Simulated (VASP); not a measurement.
# Hg2SeSBr2 (P1) in VASP: single point with r2SCAN

Aim: the single point of Hg2SeSBr2 with r2SCAN.

All numbers are computed with VASP 6.6.1; they aren't measurements. Logs are shortened: lines on timing, memory, paths and dates and some standing lists are left out, and cuts for length are marked.

## (1) The cell of the first run

The typed cell holds 6 atoms: a = 6.626 Å, b = 4.494 Å, c = 8.727 Å, α = 91.06°, β = 89.35°, γ = 89.44°.

## (2) Single point, r2SCAN

Input file POSCAR:

```
Hg2SeSBr2
1.0
    6.6248740000      0.0324500000      0.1157850000
    0.0222410000      4.4939990000     -0.0402790000
   -0.0532100000     -0.0832880000      8.7268480000
Hg Br Se S
2 2 1 1
Direct
    0.0475720000      0.2523680000      0.1913800000
    0.9694420000      0.7145500000      0.8045910000
    0.7312380000      0.2288450000      0.0192750000
    0.2888150000      0.7520550000      0.9445270000
    0.3229220000      0.1796930000      0.3567590000
    0.6308030000      0.7658440000      0.5936290000
```

Input file INCAR.step1:

```
SYSTEM = Hg2SeSBr2
PREC     = Accurate       ! precision mode
ENCUT    = 440            ! plane-wave cutoff, eV
ISMEAR   = -1             ! smearing method
SIGMA    = 0.1            ! smearing width, eV
LREAL    = .False.        ! projectors in reciprocal space
LASPH    = .True.         ! aspherical terms in the spheres
NELM     = 120            ! most SCF steps
NBANDS   = 34             ! bands
GGA      = PE             ! functional
ALGO     = Normal         ! electronic algorithm
EDIFF    = 1E-5           ! SCF threshold, eV
LWAVE    = .True.         ! write WAVECAR
LCHARG   = .False.        ! write CHGCAR
GGA_COMPAT= .False.
```

Input file INCAR.step2:

```
SYSTEM = Hg2SeSBr2
PREC     = Accurate       ! precision mode
ENCUT    = 440            ! plane-wave cutoff, eV
EDIFF    = 1E-6           ! SCF threshold, eV
ISMEAR   = -1             ! smearing method
SIGMA    = 0.1            ! smearing width, eV
LREAL    = .False.        ! projectors in reciprocal space
LASPH    = .True.         ! aspherical terms in the spheres
NELM     = 120            ! most SCF steps
ALGO     = Normal         ! electronic algorithm
ISIF     = 2              ! what is computed and relaxed
LWAVE    = .False.        ! write WAVECAR
LCHARG   = .True.         ! write CHGCAR
METAGGA  = R2SCAN         ! meta-GGA
LMIXTAU  = .True.       
LELF     = .True.         ! ELF
LVHAR    = .True.       
NBANDS   = 34             ! bands
ISTART   = 1            
GGA_COMPAT= .False.
```

Input file KPOINTS:

```
Automatic mesh
0
Gamma
  3 4 2
  0 0 0
```

Potentials or basis: VASP PAW PBE potentials, release 64 (Hg, Br, Se, S).

Command:

```bash
cat potpaw_PBE.64/Hg/POTCAR potpaw_PBE.64/Br/POTCAR potpaw_PBE.64/Se/POTCAR potpaw_PBE.64/S/POTCAR > POTCAR
cp INCAR.step1 INCAR
mpirun -np 1 vasp_std > vasp.out
cp INCAR.step2 INCAR
mpirun -np 1 vasp_std > vasp.out
```

OUTCAR:

```text
SYSTEM = Hg2SeSBr2
   PREC = Accurate
   ENCUT = 440
   EDIFF = 1E-6
   ISMEAR = -1
   LREAL = .False.
   LASPH = .True.
   NELM = 120
   ISIF = 2
   METAGGA = R2SCAN
   ISTART = 1

 ion  position               nearest neighbor table
   1  0.048  0.252  0.191-   5 2.36   3 2.59
   2  0.969  0.715  0.805-   4 2.46   6 2.93   3 3.30   3 3.32
   3  0.731  0.229  0.019-   1 2.59   2 3.30   2 3.32
   4  0.289  0.752  0.945-   2 2.46
   5  0.323  0.180  0.357-   1 2.36
   6  0.631  0.766  0.594-   2 2.93

  LATTYP: Found a triclinic cell.
 ALAT       =     7.9702282266
 B/A-ratio  =     0.5638777723
 C/A-ratio  =     1.3823101962
 COS(alpha) =     0.0088555546
 COS(beta)  =     0.5124336926
 COS(gamma) =     0.5558233395

  Lattice vectors:

 A1 = (  -6.6026330000,   4.4615490000,  -0.1560640000)
 A2 = (   0.0222410000,   4.4939990000,  -0.0402790000)
 A3 = (  -6.5716640000,   0.0508380000,  -8.8426330000)

Analysis of symmetry for initial positions (statically):
=====================================================================
 Subroutine PRICEL returns:
 Original cell was already a primitive cell.

 Routine SETGRP: Setting up the symmetry group for a
 triclinic supercell.

 Subroutine GETGRP returns: Found  1 space group operations
 (whereof  1 operations were pure point group operations)
 out of a pool of  2 trial point group operations.

The static configuration has the point symmetry C_1 .

Analysis of symmetry for dynamics (positions and initial velocities):
=====================================================================
 Subroutine PRICEL returns:
 Original cell was already a primitive cell.

 Routine SETGRP: Setting up the symmetry group for a
 triclinic supercell.

 Subroutine GETGRP returns: Found  1 space group operations
 (whereof  1 operations were pure point group operations)
 out of a pool of  2 trial point group operations.

The dynamic configuration has the point symmetry C_1 .

 Subroutine INISYM returns: Found  1 space group operations
 (whereof  1 operations are pure point group operations),
 and found     1 'primitive' translations

----------------------------------------------------------------------------------------

                                     Primitive cell

  volume of cell :     259.8163

  direct lattice vectors                    reciprocal lattice vectors
     6.624874000  0.032450000  0.115785000     0.150933925 -0.000738793  0.000913235
     0.022241000  4.493999000 -0.040279000    -0.001127065  0.222543516  0.002117057
    -0.053210000 -0.083288000  8.726848000    -0.002007745  0.001036958  0.114586565

  length of vectors
     6.625965189  4.494234537  8.727407645     0.150938496  0.222556440  0.114608844

  position of ions in fractional coordinates (direct lattice)
     0.047572000  0.252368000  0.191380000
     0.969442000  0.714550000  0.804591000
     0.731238000  0.228845000  0.019275000
     0.288815000  0.752055000  0.944527000
     0.322922000  0.179693000  0.356759000
     0.630803000  0.765844000  0.593629000

  ion indices of the primitive-cell ions
   primitive index   ion index
                 1           1
                 2           2
                 3           3
                 4           4
                 5           5
                 6           6

----------------------------------------------------------------------------------------

 KPOINTS: Automatic mesh

Automatic generation of k-mesh.
 Grid dimensions read from file:
 generate k-points for:    3    4    2

 Generating k-lattice:

  Cartesian coordinates                     Fractional coordinates (reciprocal lattice)
     0.050311308 -0.000246264  0.000304412     0.333333333 -0.000000000 -0.000000000
    -0.000281766  0.055635879  0.000529264     0.000000000  0.250000000 -0.000000000
    -0.001003872  0.000518479  0.057293282    -0.000000000 -0.000000000  0.500000000

  Length of vectors
     0.050312832  0.055639110  0.057304422

  Shift w.r.t. Gamma in fractional coordinates (k-lattice)
     0.000000000  0.000000000  0.000000000

 Subroutine IBZKPT returns following result:
 ===========================================

 Found     14 irreducible k-points:

 Following reciprocal coordinates:
            Coordinates               Weight
  0.000000  0.000000  0.000000      1.000000
  0.333333 -0.000000 -0.000000      2.000000
  0.000000  0.250000  0.000000      2.000000
  0.333333  0.250000  0.000000      2.000000
 -0.333333  0.250000  0.000000      2.000000
  0.000000  0.500000  0.000000      1.000000
  0.333333  0.500000 -0.000000      2.000000
  0.000000 -0.000000  0.500000      1.000000
  0.333333 -0.000000  0.500000      2.000000
 -0.000000  0.250000  0.500000      2.000000
  0.333333  0.250000  0.500000      2.000000
 -0.333333  0.250000  0.500000      2.000000
  0.000000  0.500000  0.500000      1.000000
  0.333333  0.500000  0.500000      2.000000
   k-points           NKPTS =     14   k-points in BZ     NKDIM =     14   number of bands    NBANDS=     34
   number of dos      NEDOS =    301   number of ions     NIONS =      6
   total plane-waves  NPLWV =  92160
   dimension x,y,z NGX =    48 NGY =   32 NGZ =   60
   dimension x,y,z NGXF=    96 NGYF=   64 NGZF=  120
   ions per type =               2   2   1   1
   NGX,Y,Z   is equivalent  to a cutoff of  12.04, 11.84, 11.43 a.u.
   NGXF,Y,Z  is equivalent  to a cutoff of  24.09, 23.67, 22.86 a.u.
 SYSTEM =  Hg2SeSBr2
   PREC   = accura    normal or accurate (medium, high low for compatibility)
   ISTART =      1    job   : 0-new  1-cont  2-samecut
   ICHARG =      0    charge: 1-file 2-atom 10-const
   ISPIN  =      1    spin polarized calculation?
   LNONCOLLINEAR =      F non collinear calculations
   LSORBIT =      F    spin-orbit coupling
   LASPH  =      T    aspherical Exc in radial PAW
   ENCUT  =  440.0 eV  32.34 Ry    5.69 a.u.  11.33  7.69 14.93*2*pi/ulx,y,z
   NELM   =    120;   NELMIN=  2; NELMDL=  0     # of ELM steps
   EDIFF  = 0.1E-05   stopping-criterion for ELM
   LREAL  =      F    real-space projection
   EDIFFG = 0.1E-04   stopping-criterion for IOM
   NSW    =      0    number of steps for IOM
   IBRION =     -1    ionic relax: 0-MD 1-quasi-New 2-CG
   NFREE  =      0    steps in history (QN), initial steepest desc. (CG)
   ISIF   =      2    stress and relaxation
   ISYM   =      2    0-nonsym 1-usesym 2-fastsym
   POTIM  = 0.5000    time-step for ionic-motion
   TEBEG  =    0.0;   TEEND  =   0.0 temperature during run
   PSTRESS=    0.0 pullay stress
   NELECT =      50.0000    total number of electrons
   NUPDOWN=      -1.0000    fix difference up-down
   EMIN   =  10.00;   EMAX   =-10.00  energy-range for DOS
   EFERMI =   0.00;   METHOD = LEGACY
   ISMEAR =    -1;   SIGMA  =   0.10  broadening in eV -4-tet -1-fermi 0-gaus
   EFERMI_NEDOS =   21; number of points for ismear=-14 and -15
   IALGO  =     38    algorithm
   IMIX   =      4    mixing-type and parameters
     AMIX     =   0.40;   BMIX     =  1.00
     AMIX_MAG =   1.60;   BMIX_MAG =  1.00
  volume/ion in A,a.u.               =      43.30       292.22
  Fermi-wavevector in a.u.,A,eV,Ry     =   0.945169  1.786110 12.154684  0.893344
  Thomas-Fermi vector in A             =   2.073044
   LORBIT       =      0    0 simple, 1 ext, 2 COOP (PROOUT), +10 PAW based schemes
   METAGGA = R2SCAN    functional components
   LHFCALC =     F    Hartree Fock is set to
   AEXX    =    0.0000 exact exchange contribution
   IVDW    =     0    specifies the selected vdW correction
   LEPSILON=     F    determine dielectric tensor
   LRPA    =     F    only Hartree local field effects (RPA)
 non-spin polarized calculation
  energy-cutoff  :      440.00
  volume of cell :      259.82
 maximum number of plane-waves:      5459
 NGX is ok and might be reduce to    48
   NGX = 23   NGY = 15   NGZ = 29

 number of electron      50.0000004 magnetization

 Free energy of the ion-electron system (eV)
  ---------------------------------------------------
  ext. energy  EPLUGINS =         0.00000000
  ---------------------------------------------------
  free energy    TOTEN  =      -145.15744742 eV

  energy without entropy =     -144.87548706  energy(sigma->0) =     -145.01646724

 E-fermi :  -1.8440     XC(G=0):  -7.3447

 val. band max:       -1.8472333476   @ k =  -0.3333   0.2500   0.0000
 cond. band min:      -1.8415930076   @ k =   0.3333   0.5000   0.5000
 fundamental gap:      0.0056403401
 Fermi energy:        -1.8439835325

 k-point     1 :       0.0000    0.0000    0.0000
  band No.  band energies     occupation
      1     -16.7101      2.00000
      2     -16.3785      2.00000
      3     -14.1007      2.00000
      4     -12.8591      2.00000
      5      -8.6450      2.00000
      6      -8.3473      2.00000
[... 26 lines left out ...]
     33       5.5526      0.00000
     34       6.2050      0.00000

 k-point     2 :       0.3333   -0.0000   -0.0000
  band No.  band energies     occupation
      1     -16.6693      2.00000
      2     -16.4167      2.00000
      3     -14.1107      2.00000
      4     -12.8632      2.00000
      5      -8.6098      2.00000
      6      -8.3929      2.00000
[... 26 lines left out ...]
     33       5.5052      0.00000
     34       6.1325      0.00000

 k-point     3 :       0.0000    0.2500    0.0000
  band No.  band energies     occupation
      1     -16.6648      2.00000
      2     -16.3856      2.00000
      3     -14.0676      2.00000
      4     -12.8377      2.00000
      5      -8.6254      2.00000
      6      -8.3549      2.00000
[... 26 lines left out ...]
     33       6.3736      0.00000
     34       6.5998      0.00000

 k-point     4 :       0.3333    0.2500    0.0000
  band No.  band energies     occupation
      1     -16.6398      2.00000
      2     -16.4053      2.00000
      3     -14.0778      2.00000
      4     -12.8421      2.00000
      5      -8.5952      2.00000
      6      -8.3904      2.00000
[... 26 lines left out ...]
     33       5.8722      0.00000
     34       6.5190      0.00000

 k-point     5 :      -0.3333    0.2500    0.0000
  band No.  band energies     occupation
      1     -16.6393      2.00000
      2     -16.4058      2.00000
      3     -14.0778      2.00000
      4     -12.8421      2.00000
      5      -8.5949      2.00000
      6      -8.3803      2.00000
[... 251 lines left out ...]
 k-point    12 :      -0.3333    0.2500    0.5000
  band No.  band energies     occupation
      1     -16.6392      2.00000
      2     -16.4058      2.00000
      3     -14.0778      2.00000
      4     -12.8428      2.00000
      5      -8.6010      2.00000
      6      -8.3775      2.00000
[... 26 lines left out ...]
     33       5.7729      0.00000
     34       6.1957      0.00000

 k-point    13 :       0.0000    0.5000    0.5000
  band No.  band energies     occupation
      1     -16.6120      2.00000
      2     -16.3998      2.00000
      3     -14.0343      2.00000
      4     -12.8155      2.00000
      5      -8.5954      2.00000
      6      -8.3756      2.00000
[... 26 lines left out ...]
     33       6.2678      0.00000
     34       6.4267      0.00000

 k-point    14 :       0.3333    0.5000    0.5000
  band No.  band energies     occupation
      1     -16.6083      2.00000
      2     -16.3953      2.00000
      3     -14.0442      2.00000
      4     -12.8210      2.00000
      5      -8.5848      2.00000
      6      -8.3866      2.00000
[... 26 lines left out ...]
     33       6.0339      0.00000
     34       6.3799      0.00000

------------------------ aborting loop because EDIFF is reached ----------------------------------------

  FORCE on cell =-STRESS in cart. coord.  units (eV):
  Direction    XX          YY          ZZ          XY          YZ          ZX
  --------------------------------------------------------------------------------------
  -------------------------------------------------------------------------------------
  Total       -4.9293039     -2.2272341     -3.5798761     -0.1474288      0.1946993     -2.5167328
  in kB      -30.3969361    -13.7344125    -22.0755846     -0.9091314      1.2006284    -15.5196285
  external PRESSURE =     -22.0689777 kB  Pullay stress =       0.0000000 kB

 VOLUME and BASIS-vectors are now :
 -----------------------------------------------------------------------------
  energy-cutoff  :      440.00
  volume of cell :      259.82
      direct lattice vectors                 reciprocal lattice vectors
     6.624874000  0.032450000  0.115785000     0.150933925 -0.000738793  0.000913235
     0.022241000  4.493999000 -0.040279000    -0.001127065  0.222543516  0.002117057
    -0.053210000 -0.083288000  8.726848000    -0.002007745  0.001036958  0.114586565

 POSITION                                       TOTAL-FORCE (eV/Angst)
 -----------------------------------------------------------------------------------
      0.31059      1.11975      1.66549        -1.035334     -0.132380     -0.784336
      6.39551      3.17563      7.10501        -1.964629      0.224574     -1.426812
      4.84842      1.05055      0.24366         0.756198      0.188435      0.269070
      1.87983      3.31044      8.24589         0.088683     -0.085675      0.087348
      2.12433      0.78831      3.14353         0.758432      0.081159      0.757225
      4.16444      3.41273      5.22270         1.396650     -0.276113      1.097504
 -----------------------------------------------------------------------------------
    total drift:                                0.000086      0.000319     -0.001286

  FREE ENERGIE OF THE ION-ELECTRON SYSTEM (eV)
  ---------------------------------------------------
  free  energy   TOTEN  =      -145.1574474240 eV

  energy  without entropy=     -144.8754870620  energy(sigma->0) =     -145.01646724
```

Wall time 8.5 min (1 thread of Intel Xeon 8481C, shared host); peak memory 0.38 GiB.

What came out:

```yaml
Free_energy: -145.1574 eV
Pressure: -2.2 GPa
Largest_force: 2.438 eV/Å
Band_gap_on_the_k_mesh: zero (bands 25 and 26 overlap by 0.19 eV)
```

Forces in eV/Å, atoms in the order of the input:
```
Hg  -1.035 -0.132 -0.784
Hg  -1.965  0.225 -1.427
Br   0.756  0.188  0.269
Br   0.089 -0.086  0.087
Se   0.758  0.081  0.757
S    1.397 -0.276  1.098
```

Caveat: the k points lie up to 0.36 Å⁻¹ apart; the PAW data sets were made with another functional, which shifts forces and pressure a little; spin-orbit coupling is left out, which moves the levels of the heavy elements.
